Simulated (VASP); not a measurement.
# H2CSO in VASP: single point with r2SCAN+D3(BJ)

Aim: the single point of H2CSO with r2SCAN+D3(BJ).

Program: VASP 6.6.1. These are calculated values, not measurements. Logs are shortened: lines on timing, memory, paths and dates and some standing lists are left out, and cuts for length are marked.

## 1. The cell of the first run

The cell holds a disordered packing, 25 atoms: a = 7.982 Å, b = 7.982 Å, c = 7.982 Å, α = 90.00°, β = 90.00°, γ = 90.00°.

## 2. Single point, r2SCAN+D3(BJ)

Contents of POSCAR:

```
H2CSO
1.0
    7.9817290000      0.0000000000      0.0000000000
    0.0000000000      7.9817290000      0.0000000000
    0.0000000000      0.0000000000      7.9817290000
H O C S
10 5 5 5
Direct
    0.0074419966      0.5234078982      0.4219010693
    0.0384127299      0.5923278027      0.3703959380
    0.5783959841      0.9115192961      0.7328612635
    0.5048780784      0.8827786561      0.6851397736
    0.1757513942      0.7361187031      1.0627897790
    0.1530495460      0.6525152633      1.0934222397
    0.1405710467      0.8949564687      0.5688742376
    0.2058576531      0.8869632131      0.5001673196
    0.8185068674      0.7082926519      0.7171253246
    0.8303464074      0.6136013889      0.7348157273
    0.2111447282      0.0705862101     -0.1381655529
    0.5501815459      0.7590335377      0.0463809282
    0.8994792983      0.9516609747      0.0744700804
    0.7207210368      0.2404616844      0.7974713248
    0.4149727459      0.2296620193      0.5526371542
    0.2602443656      0.0967835415     -0.0026059517
    0.5112050284      0.6953881797      0.1704016761
    0.8519081517      0.9810906885      0.2111823140
    0.7621656912      0.3146185494      0.9201013966
    0.3688549185      0.3316699928      0.6490323087
    0.3406655375      0.1478251141      0.1686601988
    0.4742456177      0.6360150789      0.3526428923
    0.7904803583      0.9995328080      0.4000511669
    0.8073188153      0.4013917285      1.0873082762
    0.3241904104      0.4852457406      0.7598103118
```

Contents of INCAR.step1:

```
SYSTEM = H2CSO
ALGO = Normal ; EDIFF = 1E-5
ENCUT = 1100 ; GGA = PE
GGA_COMPAT = .False. ; ISMEAR = -1
LASPH = .True. ; LCHARG = .False.
LREAL = Auto ; LWAVE = .True.
NBANDS = 63 ; NELM = 120
PREC = Accurate ; SIGMA = 0.05
```

Contents of INCAR.step2:

```
SYSTEM = H2CSO
ALGO = Normal ; EDIFF = 1E-6
ENCUT = 1100 ; GGA_COMPAT = .False.
ISIF = 2 ; ISMEAR = -1
ISTART = 1 ; IVDW = 12
LASPH = .True. ; LCHARG = .False.
LMIXTAU = .True. ; LREAL = Auto
LWAVE = .False. ; METAGGA = R2SCAN
NBANDS = 63 ; NELM = 120
PREC = Accurate ; SIGMA = 0.05
VDW_A1 = 0.49484001 ; VDW_A2 = 5.73083694
VDW_S6 = 1.0 ; VDW_S8 = 0.78981345
```

Contents of KPOINTS:

```
k-points
0
Gamma
  1 1 1
  0 0 0
```

Potentials or basis: VASP PAW PBE potentials, release 64 (H_h, O_h, C_h, S).

Command:

```bash
$ cat potpaw_PBE.64/H_h/POTCAR potpaw_PBE.64/O_h/POTCAR potpaw_PBE.64/C_h/POTCAR potpaw_PBE.64/S/POTCAR > POTCAR
$ cp INCAR.step1 INCAR
$ mpirun -np 1 vasp_gam > vasp.out
$ cp INCAR.step2 INCAR
$ mpirun -np 1 vasp_gam > vasp.out
```

OUTCAR:

```text
SYSTEM = H2CSO
   EDIFF = 1E-6
   ENCUT = 1100
   ISIF = 2
   ISMEAR = -1
   ISTART = 1
   IVDW = 12
   LASPH = .True.
   LREAL = Auto
   METAGGA = R2SCAN
   NELM = 120
   PREC = Accurate
 IVDW          = 12

 ion  position               nearest neighbor table
   1  0.007  0.523  0.422-   2 0.73
   2  0.038  0.592  0.370-   1 0.73
   3  0.578  0.912  0.733-   4 0.74
   4  0.505  0.883  0.685-   3 0.74
   5  0.176  0.736  0.063-   6 0.73
   6  0.153  0.653  0.093-   5 0.73
   7  0.141  0.895  0.569-   8 0.76
   8  0.206  0.887  0.500-   7 0.76
   9  0.819  0.708  0.717-  10 0.77
  10  0.830  0.614  0.735-   9 0.77
  11  0.211  0.071  0.862-  16 1.17
  12  0.550  0.759  0.046-  17 1.16
  13  0.899  0.952  0.074-  18 1.18
  14  0.721  0.240  0.797-  19 1.19
  15  0.415  0.230  0.553-  20 1.18
  16  0.260  0.097  0.997-  11 1.17  21 1.56
  17  0.511  0.695  0.170-  12 1.16  22 1.56
  18  0.852  0.981  0.211-  13 1.18  23 1.59
  19  0.762  0.315  0.920-  14 1.19  24 1.55
  20  0.369  0.332  0.649-  15 1.18  25 1.55
  21  0.341  0.148  0.169-  16 1.56
  22  0.474  0.636  0.353-  17 1.56
  23  0.790  1.000  0.400-  18 1.59
  24  0.807  0.401  0.087-  19 1.55
  25  0.324  0.485  0.760-  20 1.55

  LATTYP: Found a simple cubic cell.
 ALAT       =     7.9817290000

  Lattice vectors:

 A1 = (   7.9817290000,   0.0000000000,   0.0000000000)
 A2 = (   0.0000000000,   7.9817290000,   0.0000000000)
 A3 = (   0.0000000000,   0.0000000000,   7.9817290000)

Analysis of symmetry for initial positions (statically):
=====================================================================
 Subroutine PRICEL returns:
 Original cell was already a primitive cell.

 Routine SETGRP: Setting up the symmetry group for a
 simple cubic supercell.

 Subroutine GETGRP returns: Found  1 space group operations
 (whereof  1 operations were pure point group operations)
 out of a pool of 48 trial point group operations.

The static configuration has the point symmetry C_1 .

Analysis of symmetry for dynamics (positions and initial velocities):
=====================================================================
 Subroutine PRICEL returns:
 Original cell was already a primitive cell.

 Routine SETGRP: Setting up the symmetry group for a
[... 128 lines left out ...]
   EDIFF  = 0.1E-05   stopping-criterion for ELM
   LREAL  =      T    real-space projection
   EDIFFG = 0.1E-04   stopping-criterion for IOM
   NSW    =      0    number of steps for IOM
   IBRION =     -1    ionic relax: 0-MD 1-quasi-New 2-CG
   NFREE  =      0    steps in history (QN), initial steepest desc. (CG)
   ISIF   =      2    stress and relaxation
   ISYM   =      2    0-nonsym 1-usesym 2-fastsym
   POTIM  = 0.5000    time-step for ionic-motion
   TEBEG  =    0.0;   TEEND  =   0.0 temperature during run
   PSTRESS=    0.0 pullay stress
   NELECT =      90.0000    total number of electrons
   NUPDOWN=      -1.0000    fix difference up-down
   EMIN   =  10.00;   EMAX   =-10.00  energy-range for DOS
   EFERMI =   0.00;   METHOD = LEGACY
   ISMEAR =    -1;   SIGMA  =   0.05  broadening in eV -4-tet -1-fermi 0-gaus
   EFERMI_NEDOS =   21; number of points for ismear=-14 and -15
   IALGO  =     38    algorithm
   IMIX   =      4    mixing-type and parameters
     AMIX     =   0.40;   BMIX     =  1.00
     AMIX_MAG =   1.60;   BMIX_MAG =  1.00
  volume/ion in A,a.u.               =      20.34       137.26
  Fermi-wavevector in a.u.,A,eV,Ry     =   0.919162  1.736964 11.495000  0.844859
  Thomas-Fermi vector in A             =   2.044325
   LORBIT       =      0    0 simple, 1 ext, 2 COOP (PROOUT), +10 PAW based schemes
   METAGGA = R2SCAN    functional components
   LHFCALC =     F    Hartree Fock is set to
   AEXX    =    0.0000 exact exchange contribution
   IVDW    =    12    specifies the selected vdW correction
   LEPSILON=     F    determine dielectric tensor
   LRPA    =     F    only Hartree local field effects (RPA)
 non-spin polarized calculation
  energy-cutoff  :     1100.00
  volume of cell :      508.50
 maximum number of plane-waves:     21058
 NGX is ok and might be reduce to    90
   NGX = 43   NGY = 43   NGZ = 43

 number of electron      89.9999998 magnetization

 Free energy of the ion-electron system (eV)
  ---------------------------------------------------
  ext. energy  EPLUGINS =         0.00000000
  ---------------------------------------------------
  free energy    TOTEN  =      -162.26274406 eV

  energy without entropy =     -162.26274406  energy(sigma->0) =     -162.26274406

 E-fermi :  -2.3010     XC(G=0):  -6.4870

 val. band max:       -3.5806973594   @ k =   0.0000   0.0000   0.0000
 cond. band min:       1.5846632675   @ k =   0.0000   0.0000   0.0000
 fundamental gap:      5.1653606269
 Fermi energy:        -2.3009833252

 k-point     1 :       0.0000    0.0000    0.0000
  band No.  band energies     occupation
      1     -26.3650      2.00000
      2     -26.0722      2.00000
      3     -25.9661      2.00000
      4     -25.8657      2.00000
      5     -25.7598      2.00000
      6     -17.9125      2.00000
[... 49 lines left out ...]
     56       3.2605      0.00000
     57       3.8859      0.00000
 [bands above 57 left out]

------------------------ aborting loop because EDIFF is reached ----------------------------------------

 Edisp (eV)   -0.74343

 E8    (eV) :    -0.1579

  FORCE on cell =-STRESS in cart. coord.  units (eV):
  Direction    XX          YY          ZZ          XY          YZ          ZX
  --------------------------------------------------------------------------------------
  -------------------------------------------------------------------------------------
  Total      -2.01753    -2.82382    -9.68135     0.32253    -3.90734     0.74270
  in kB      -6.35683    -8.89726   -30.50391     1.01622   -12.31121     2.34011
  external pressure =      -15.25 kB  Pullay stress =        0.00 kB

 VOLUME and BASIS-vectors are now :
 -----------------------------------------------------------------------------
  energy-cutoff  :     1100.00
  volume of cell :      508.50
      direct lattice vectors                 reciprocal lattice vectors
     7.981729000  0.000000000  0.000000000     0.125286138  0.000000000  0.000000000
     0.000000000  7.981729000  0.000000000     0.000000000  0.125286138  0.000000000
     0.000000000  0.000000000  7.981729000     0.000000000  0.000000000  0.125286138

 POSITION                                       TOTAL-FORCE (eV/Angst)
 -----------------------------------------------------------------------------------
      0.05940      4.17770      3.36750        -0.180283     -0.378978      0.277306
      0.30660      4.72780      2.95640         0.168521      0.365838     -0.255085
      4.61660      7.27550      5.84950         0.157358      0.076026      0.136626
      4.02980      7.04610      5.46860        -0.173330     -0.036093     -0.134743
      1.40280      5.87550      0.50117         0.032880      0.314385     -0.139251
      1.22160      5.20820      0.74567        -0.076795     -0.310490      0.089609
[... 17 lines left out ...]
      6.44380      3.20380      0.69687         0.173184      0.115796     -0.051303
      2.58760      3.87310      6.06460        -0.186170     -0.249894      0.191804
 -----------------------------------------------------------------------------------
    total drift:                                0.003670     -0.011403      0.001168

  FREE ENERGIE OF THE ION-ELECTRON SYSTEM (eV)
  ---------------------------------------------------
  free  energy   TOTEN  =      -163.0061732951 eV

  energy  without entropy=     -163.0061732950  energy(sigma->0) =     -163.00617330
```

It took 8.3 min on 1 thread of Intel Xeon 6975P-C (Granite Rapids), shared host; peak memory 1.5 GiB.

Results:

- Free energy: -163.0062 eV
- Pressure: -1.5 GPa
- Largest force: 2.974 eV/Å
- Dispersion energy per atom: -0.030 eV

Forces on the atoms (eV/Å):
```
H   -0.180 -0.379  0.277
H    0.169  0.366 -0.255
H    0.157  0.076  0.137
H   -0.173 -0.036 -0.135
H    0.033  0.314 -0.139
H   -0.077 -0.310  0.090
H    0.398 -0.051 -0.393
H   -0.357  0.045  0.392
H    0.126 -1.007  0.187
H   -0.105  1.008 -0.198
O    0.091 -0.086  1.171
O   -0.222 -0.283 -0.623
O   -0.670  0.765  1.759
O    0.938  1.578  2.186
O   -0.922  1.085  1.570
C    0.322  0.408 -0.783
C    0.373  0.576  1.047
C    0.168 -0.837  0.102
C   -1.061 -1.762 -2.148
C    1.114 -0.808 -1.792
S   -0.450 -0.345 -0.379
S   -0.136 -0.309 -0.354
S    0.478  0.126 -1.858
S    0.173  0.116 -0.051
S   -0.186 -0.250  0.192
```

Levels at points of the mesh, in eV from the Fermi level:
| k point | band 41 | band 42 | band 43 | band 44 | band 45 | band 46 | band 47 | band 48 | band 49 | band 50 |
| --- | --- | --- | --- | --- | --- | --- | --- | --- | --- | --- |
| (0.00, 0.00, 0.00) | -1.56 | -1.53 | -1.46 | -1.38 | -1.28 | 3.89 | 4.01 | 4.07 | 4.10 | 4.17 |

Caveat: the k points lie up to 0.79 Å⁻¹ apart; the atoms stand as in a frame of molecular dynamics; the PAW data sets were made with another functional, which shifts forces and pressure a little.
